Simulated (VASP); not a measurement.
A run of VASP 6.6.1:

Contents of POSCAR:

```
PbS
1.0
    0.0000000000      2.9853913009      2.9853913009
    2.9853913009      0.0000000000      2.9853913009
    2.9853913009      2.9853913009      0.0000000000
Pb S
1 1
Direct
    0.0000000000      0.0000000000      0.0000000000
    0.5000000000      0.5000000000      0.5000000000
```

Contents of INCAR.step1:

```
SYSTEM = PbS
ALGO     = Normal         ! electronic algorithm
EDIFF    = 1E-5           ! SCF threshold, eV
ENCUT    = 550            ! plane-wave cutoff, eV
GGA      = PE             ! functional
GGA_COMPAT= .FALSE.      
ISMEAR   = -1             ! smearing method
LASPH    = .TRUE.         ! aspherical terms in the spheres
LCHARG   = .FALSE.        ! write CHGCAR
LREAL    = .FALSE.        ! projectors in reciprocal space
LWAVE    = .TRUE.         ! write WAVECAR
NBANDS   = 17             ! bands
NELM     = 120            ! most SCF steps
PREC     = Accurate       ! precision mode
SIGMA    = 0.05           ! smearing width, eV
```

File INCAR.step2:

```
SYSTEM = PbS
ALGO     = Normal         ! electronic algorithm
EDIFF    = 1E-6           ! SCF threshold, eV
ENCUT    = 550            ! plane-wave cutoff, eV
GGA_COMPAT= .FALSE.      
ISIF     = 2              ! what is computed and relaxed
ISMEAR   = -1             ! smearing method
ISTART   = 1            
LASPH    = .TRUE.         ! aspherical terms in the spheres
LCHARG   = .FALSE.        ! write CHGCAR
LMIXTAU  = .TRUE.       
LREAL    = .FALSE.        ! projectors in reciprocal space
LWAVE    = .FALSE.        ! write WAVECAR
METAGGA  = R2SCAN         ! meta-GGA
NBANDS   = 17             ! bands
NELM     = 120            ! most SCF steps
PREC     = Accurate       ! precision mode
SIGMA    = 0.05           ! smearing width, eV
```

The input KPOINTS:

```
k-points
0
G
  8 8 8
  0 0 0
```

Potentials or basis: VASP PAW PBE potentials, release 64 (Pb_d, S).

Command:

```bash
$ cat potpaw_PBE.64/Pb_d/POTCAR potpaw_PBE.64/S/POTCAR > POTCAR
$ cp INCAR.step1 INCAR
$ mpirun -np 1 vasp_std > vasp.out
$ cp INCAR.step2 INCAR
$ mpirun -np 1 vasp_std > vasp.out
```

Hardware: 1 thread of AMD EPYC 7R43 64-Core Processor (Zen 3), with other jobs on the host.

Task: Estimate the wall time of this run.

Result: It took 93 s on 1 thread of AMD EPYC 7R43 64-Core Processor (Zen 3) (shared host), peak memory 0.16 GiB. Counts: k points 29.
